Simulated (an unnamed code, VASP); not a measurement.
TiTe2 in VASP and in the unnamed code

```
Ti Te
1.0
     0.00000    3.21710    3.21710
     3.21710    0.00000    3.21710
     3.21710    3.21710    0.00000
Ti Te
1 2
Direct
  0.00000 0.00000 0.00000
  0.25000 0.25000 0.25000
  0.75000 0.75000 0.75000
```

Alike in both runs: task relaxation of cell and atoms; functional PBE; k mesh 10 × 10 × 10; occupations fermi-dirac, width 0.03 eV; no spin polarisation.

```csv
,VASP,unnamed code
version,VASP 6.6.1,unnamed code
potentials or method,"VASP PAW PBE potentials, release 64 (Ti_sv, Te)","PAW with the unnamed code's default frozen-core files, scalar-relativistic"
plane-wave cutoff (eV),600,420
valence electrons in the cell,24,44
```

```tsv
	VASP	unnamed code	unnamed code less VASP
relaxed volume (Å³/atom)	27.18	27.19	+0.004
relaxed length of the cell vector where the two differ most in proportion (Å)	4.868	4.868	+0.0002
```

VASP's potentials hold 24 valence electrons a cell and the unnamed code's 44, so a difference there can come from the potentials and not from the codes.

Spin-orbit coupling is off throughout. Noted on VASP's run: the volume moved by over 15 %.

Cost of the runs:

- unnamed code: 35 s of wall time on 1 thread of an Arm Neoverse V1, started by `dft run input.yaml --threads 1 --pin off --max-ram 3072MiB --backend cpu --events-out ev --progress --plain --runs-dir out`.

Each time is that of a single run on a host shared with other jobs, which can slow it. The unnamed code's time covers its whole relaxation, of 7 steps. The unnamed code was a development build.
